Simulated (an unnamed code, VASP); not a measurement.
**One calculation of CsPbCl3, two programs**

```
Cs Pb Cl
1.0
     4.09958    2.36689    3.34689
    -4.09958    2.36689    3.34689
     0.00000   -4.73379    3.34689
Cs Pb Cl
1 1 3
Direct
  0.50000 0.50000 0.50000
  0.00000 0.00000 0.00000
  0.50000 0.00006 0.99994
  0.00006 0.99994 0.50000
  0.99994 0.50000 0.00006
```

Alike in both runs: task single point; functional PBE; k mesh 4 × 4 × 4; no spin polarisation.

|  | VASP | unnamed code |
| --- | --- | --- |
| version | VASP 6.6.1 | unnamed code |
| potentials or method | VASP PAW PBE potentials, release 64 (Cs_sv, Pb_d, Cl) | plane waves, PAW |
| plane-wave cutoff (eV) | 520 | 420 |
| occupations | gaussian, width 0.01 eV | fixed |
| valence electrons in the cell | 44 | 44 |

|  | VASP | unnamed code | unnamed code less VASP |
| --- | --- | --- | --- |
| gap on the k mesh at the Fermi level (eV) | 2.32 | 2.31 | -0.007 |
| pressure (GPa) | -0.7 | -0.6 | +0.05 |

Neither program's run includes spin-orbit coupling.

Run times:

- unnamed code: 3.4 s of wall time on 2 threads of an Arm Neoverse V1, started by `dft run input.yaml --threads 2 --pin off --max-ram 3686MiB --backend cpu --events-out ev --progress --plain --runs-dir out`.

Each run was timed once on a shared host, so it is rough. A time includes anything else that the run computed. The unnamed code was a development build. These times show the scale of the cost.
